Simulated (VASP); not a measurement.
# Sb in VASP: single point with LDA

Aim: the single point of Sb with LDA.

Program: VASP 6.6.1. These are calculated values, not measurements. Logs are shortened: lines on timing, memory, paths and dates and some standing lists are left out, and cuts for length are marked.

### Step 1. The cell of the first run

The cell holds a slab with vacuum, 2 atoms: a = 3.979 Å, b = 3.979 Å, c = 25.010 Å, α = 90.00°, β = 90.00°, γ = 120.00°.

### Step 2. Single point, LDA

The input, INCAR:

```
SYSTEM = Sb
  ALGO = Normal
  DIPOL = 0.5 0.5 0.666
  EDIFF = 1E-6
  ENCUT = 400
  GGA_COMPAT = .False.
  IDIPOL = 3
  ISIF = 2
  ISMEAR = 0
  LASPH = .True.
  LCHARG = .True.
  LDIPOL = .True.
  LELF = .True.
  LREAL = .False.
  LVACPOTAV = .True.
  LVHAR = .True.
  LWAVE = .False.
  NBANDS = 12
  NELM = 120
  NELMDL = -8
  PREC = Accurate
  SIGMA = 0.04
```

The input, KPOINTS:

```
k-points
0
Gamma
  12 12 1
  0 0 0
```

The input, POSCAR:

```
Sb
1.0
    3.9788691546      0.0000000000      0.0000000000
   -1.9894345773      3.4458017662      0.0000000000
    0.0000000000      0.0000000000     25.0100000000
Sb
2
Direct
    0.3333333333      0.6666666667      0.6330791590
    0.6666666667      0.3333333333      0.6985817545
```

Potentials or basis: VASP PAW LDA potentials, release 64 (Sb).

Run with:

```sh
cat potpaw_LDA.64/Sb/POTCAR > POTCAR
mpirun -np 1 vasp_std > vasp.out
```

OUTCAR:

```text
SYSTEM = Sb
   EDIFF = 1E-6
   ENCUT = 400
   ISIF = 2
   ISMEAR = 0
   LASPH = .True.
   LREAL = .False.
   NELM = 120
   NELMDL = -8
   PREC = Accurate

 ion  position               nearest neighbor table
   1  0.333  0.667  0.633-   2 2.82   2 2.82   2 2.82
   2  0.667  0.333  0.699-   1 2.82   1 2.82   1 2.82

  LATTYP: Found a hexagonal cell.
 ALAT       =     3.9788691546
 C/A-ratio  =     6.2857055681

  Lattice vectors:

 A1 = (   3.9788691546,   0.0000000000,   0.0000000000)
 A2 = (  -1.9894345773,   3.4458017662,   0.0000000000)
 A3 = (   0.0000000000,   0.0000000000,  25.0100000000)

Analysis of symmetry for initial positions (statically):
=====================================================================
 Subroutine PRICEL returns:
 Original cell was already a primitive cell.

 Routine SETGRP: Setting up the symmetry group for a
 hexagonal supercell.

 Subroutine GETGRP returns: Found 12 space group operations
 (whereof  6 operations were pure point group operations)
 out of a pool of 24 trial point group operations.

The static configuration has the point symmetry C_3v.
 The point group associated with its full space group is D_3d.

Analysis of symmetry for dynamics (positions and initial velocities):
=====================================================================
 Subroutine PRICEL returns:
 Original cell was already a primitive cell.

 Routine SETGRP: Setting up the symmetry group for a
 hexagonal supercell.

 Subroutine GETGRP returns: Found 12 space group operations
 (whereof  6 operations were pure point group operations)
 out of a pool of 24 trial point group operations.

The dynamic configuration has the point symmetry C_3v.
 The point group associated with its full space group is D_3d.

 Subroutine INISYM returns: Found 12 space group operations
 (whereof  6 operations are pure point group operations),
 and found     1 'primitive' translations

----------------------------------------------------------------------------------------

                                     Primitive cell

  volume of cell :     342.8970

  direct lattice vectors                    reciprocal lattice vectors
     3.978869155  0.000000000  0.000000000     0.251327692  0.145104110  0.000000000
    -1.989434577  3.445801766  0.000000000     0.000000000  0.290208221  0.000000000
     0.000000000  0.000000000 25.010000000     0.000000000  0.000000000  0.039984006

  length of vectors
     3.978869155  3.978869155 25.010000000     0.290208221  0.290208221  0.039984006

  position of ions in fractional coordinates (direct lattice)
     0.333333333  0.666666667  0.633079159
     0.666666667  0.333333333  0.698581754

  ion indices of the primitive-cell ions
   primitive index   ion index
                 1           1
                 2           2

----------------------------------------------------------------------------------------

 KPOINTS: k-points

Automatic generation of k-mesh.
 Grid dimensions read from file:
 generate k-points for:   12   12    1

 Generating k-lattice:

  Cartesian coordinates                     Fractional coordinates (reciprocal lattice)
     0.020943974  0.012092009  0.000000000     0.083333333  0.000000000  0.000000000
     0.000000000  0.024184018  0.000000000     0.000000000  0.083333333  0.000000000
     0.000000000  0.000000000  0.039984006     0.000000000  0.000000000  1.000000000

  Length of vectors
     0.024184018  0.024184018  0.039984006

  Shift w.r.t. Gamma in fractional coordinates (k-lattice)
     0.000000000  0.000000000  0.000000000

 Subroutine IBZKPT returns following result:
 ===========================================

 Found     19 irreducible k-points:

 Following reciprocal coordinates:
            Coordinates               Weight
  0.000000  0.000000  0.000000      1.000000
  0.083333  0.000000  0.000000      6.000000
  0.166667  0.000000  0.000000      6.000000
  0.250000  0.000000  0.000000      6.000000
  0.333333  0.000000  0.000000      6.000000
  0.416667  0.000000  0.000000      6.000000
[... 11 lines left out ...]
  0.333333  0.250000  0.000000     12.000000
  0.333333  0.333333  0.000000      2.000000
   k-points           NKPTS =     19   k-points in BZ     NKDIM =     19   number of bands    NBANDS=     12
   number of dos      NEDOS =    301   number of ions     NIONS =      2
   total plane-waves  NPLWV = 131712
   dimension x,y,z NGX =    28 NGY =   28 NGZ =  168
   dimension x,y,z NGXF=    56 NGYF=   56 NGZF=  336
   ions per type =               2
   NGX,Y,Z   is equivalent  to a cutoff of  11.70, 11.70, 11.17 a.u.
   NGXF,Y,Z  is equivalent  to a cutoff of  23.40, 23.40, 22.33 a.u.
 SYSTEM =  Sb
   PREC   = accura    normal or accurate (medium, high low for compatibility)
   ISTART =      0    job   : 0-new  1-cont  2-samecut
   ICHARG =      2    charge: 1-file 2-atom 10-const
   ISPIN  =      1    spin polarized calculation?
   LNONCOLLINEAR =      F non collinear calculations
   LSORBIT =      F    spin-orbit coupling
   LASPH  =      T    aspherical Exc in radial PAW
   ENCUT  =  400.0 eV  29.40 Ry    5.42 a.u.   6.49  6.49 40.78*2*pi/ulx,y,z
   NELM   =    120;   NELMIN=  2; NELMDL= -8     # of ELM steps
   EDIFF  = 0.1E-05   stopping-criterion for ELM
   LREAL  =      F    real-space projection
   EDIFFG = 0.1E-04   stopping-criterion for IOM
   NSW    =      0    number of steps for IOM
   IBRION =     -1    ionic relax: 0-MD 1-quasi-New 2-CG
   NFREE  =      0    steps in history (QN), initial steepest desc. (CG)
   ISIF   =      2    stress and relaxation
   ISYM   =      2    0-nonsym 1-usesym 2-fastsym
   POTIM  = 0.5000    time-step for ionic-motion
   TEBEG  =    0.0;   TEEND  =   0.0 temperature during run
   PSTRESS=    0.0 pullay stress
   NELECT =      10.0000    total number of electrons
   NUPDOWN=      -1.0000    fix difference up-down
   EMIN   =  10.00;   EMAX   =-10.00  energy-range for DOS
   EFERMI =   0.00;   METHOD = LEGACY
   ISMEAR =     0;   SIGMA  =   0.04  broadening in eV -4-tet -1-fermi 0-gaus
   EFERMI_NEDOS =   21; number of points for ismear=-14 and -15
   IALGO  =     38    algorithm
   IMIX   =      4    mixing-type and parameters
     AMIX     =   0.40;   BMIX     =  1.00
     AMIX_MAG =   1.60;   BMIX_MAG =  1.00
  volume/ion in A,a.u.               =     171.45      1156.99
  Fermi-wavevector in a.u.,A,eV,Ry     =   0.503911  0.952253  3.454873  0.253926
  Thomas-Fermi vector in A             =   1.513668
   LORBIT       =      0    0 simple, 1 ext, 2 COOP (PROOUT), +10 PAW based schemes
   GGA     = CA    functional components
   LHFCALC =     F    Hartree Fock is set to
   AEXX    =    0.0000 exact exchange contribution
   IVDW    =     0    specifies the selected vdW correction
   LEPSILON=     F    determine dielectric tensor
   LRPA    =     F    only Hartree local field effects (RPA)
 non-spin polarized calculation
 Gauss-broadening in eV      SIGMA  =   0.04
  energy-cutoff  :      400.00
  volume of cell :      342.90
 maximum number of plane-waves:      6285
 NGX is ok and might be reduce to    28

 dipolmoment           0.000000      0.000000     -0.000001 electrons x Angstroem

 number of electron      10.0000000 magnetization

 dipolmoment           0.000000      0.000000      0.000004 electrons x Angstroem

 Free energy of the ion-electron system (eV)
  ---------------------------------------------------
  ext. energy  EPLUGINS =         0.00000000
  ---------------------------------------------------
  free energy    TOTEN  =        -9.12804161 eV

  energy without entropy =       -9.12804161  energy(sigma->0) =       -9.12804161

 E-fermi :  -2.6820     XC(G=0):  -2.2759

 val. band max:       -2.8473034919   @ k =   0.0000   0.0000   0.0000
 cond. band min:      -1.8286776129   @ k =   0.3333   0.0000   0.0000
 fundamental gap:      1.0186258790
 Fermi energy:        -2.6820148190

 k-point     1 :       0.0000    0.0000    0.0000
  band No.  band energies     occupation
      1     -14.8376      2.00000
      2      -9.4885      2.00000
      3      -3.8459      2.00000
      4      -2.8473      2.00000
      5      -2.8473      2.00000
      6      -1.1274      0.00000
      7      -0.0009      0.00000
      8      -0.0009      0.00000
      9       1.3738      0.00000
     10       1.7460      0.00000
     11       2.2376      0.00000
     12       2.5385      0.00000

 k-point     2 :       0.0833    0.0000    0.0000
  band No.  band energies     occupation
      1     -14.7558      2.00000
      2      -9.4684      2.00000
      3      -3.7987      2.00000
      4      -3.6686      2.00000
      5      -3.0451      2.00000
      6      -0.6596      0.00000
      7      -0.0660      0.00000
      8       0.1846      0.00000
      9       1.4950      0.00000
     10       1.8307      0.00000
     11       2.3215      0.00000
     12       2.6289      0.00000

 k-point     3 :       0.1667    0.0000    0.0000
  band No.  band energies     occupation
      1     -14.5127      2.00000
      2      -9.4443      2.00000
      3      -4.8991      2.00000
      4      -3.6869      2.00000
      5      -3.4768      2.00000
      6      -1.1394      0.00000
      7       0.5270      0.00000
      8       0.5765      0.00000
      9       1.7524      0.00000
     10       2.0924      0.00000
     11       2.5628      0.00000
     12       2.8820      0.00000
[... 211 lines left out ...]
 k-point    18 :       0.3333    0.2500    0.0000
  band No.  band energies     occupation
      1     -12.2435      2.00000
      2     -11.1681      2.00000
      3      -6.6804      2.00000
      4      -5.3452      2.00000
      5      -4.5651      2.00000
      6      -1.4978      0.00000
      7       0.1932      0.00000
      8       0.8168      0.00000
      9       3.3588      0.00000
     10       3.8250      0.00000
     11       4.3017      0.00000
     12       4.7710      0.00000

 k-point    19 :       0.3333    0.3333    0.0000
  band No.  band energies     occupation
      1     -11.6895      2.00000
      2     -11.6895      2.00000
      3      -6.8812      2.00000
      4      -4.9380      2.00000
      5      -4.9380      2.00000
      6      -1.7348      0.00000
      7       0.6274      0.00000
      8       0.6274      0.00000
      9       3.5515      0.00000
     10       4.5659      0.00000
     11       4.5659      0.00000
     12       4.9631      0.00000

------------------------ aborting loop because EDIFF is reached ----------------------------------------

  FORCE on cell =-STRESS in cart. coord.  units (eV):
  Direction    XX          YY          ZZ          XY          YZ          ZX
  --------------------------------------------------------------------------------------
  -------------------------------------------------------------------------------------
  Total        0.3601293      0.3601293      0.2092607      0.0000000      0.0000000      0.0000000
  in kB        1.6826951      1.6826951      0.9777652      0.0000000      0.0000000      0.0000000
  external PRESSURE =       1.4477185 kB  Pullay stress =       0.0000000 kB

 VOLUME and BASIS-vectors are now :
 -----------------------------------------------------------------------------
  energy-cutoff  :      400.00
  volume of cell :      342.90
      direct lattice vectors                 reciprocal lattice vectors
     3.978869155  0.000000000  0.000000000     0.251327692  0.145104110  0.000000000
    -1.989434577  3.445801766  0.000000000     0.000000000  0.290208221  0.000000000
     0.000000000  0.000000000 25.010000000     0.000000000  0.000000000  0.039984006

 POSITION                                       TOTAL-FORCE (eV/Angst)
 -----------------------------------------------------------------------------------
     -0.00000      2.29720     15.83331        -0.000000      0.000000     -0.130884
      1.98943      1.14860     17.47153         0.000000     -0.000000      0.130884
 -----------------------------------------------------------------------------------
    total drift:                                0.000000      0.000000      0.000006

  FREE ENERGIE OF THE ION-ELECTRON SYSTEM (eV)
  ---------------------------------------------------
  free  energy   TOTEN  =        -9.1280416130 eV

  energy  without entropy=       -9.1280416130  energy(sigma->0) =       -9.12804161

 vacuum level on the upper side and lower side of the slab         2.032         2.032
```

Run time: 98 s. Hardware: 1 thread of Intel Xeon 8481C, shared host; peak memory 0.28 GiB.

Results:

```
Free energy            : -9.1280 eV
Largest force          : 0.131 eV/Å
Band gap on the k mesh : 1.02 eV (least direct gap 1.72 eV)
```

Forces on the atoms (eV/Å):
```
Sb   0.000  0.000 -0.131
Sb   0.000  0.000  0.131
```

Levels at points of the mesh, in eV from the valence-band top:
```csv
k point,band 3,band 4,band 5,band 6,band 7,band 8
"(0.00, 0.00, 0.00)",-1.00,0.00,0.00,1.72,2.85,2.85
"(0.50, 0.00, 0.00)",-3.34,-1.81,-1.76,1.47,2.16,3.56
```

Caveat: spin-orbit coupling is left out, which moves the levels of the heavy elements.
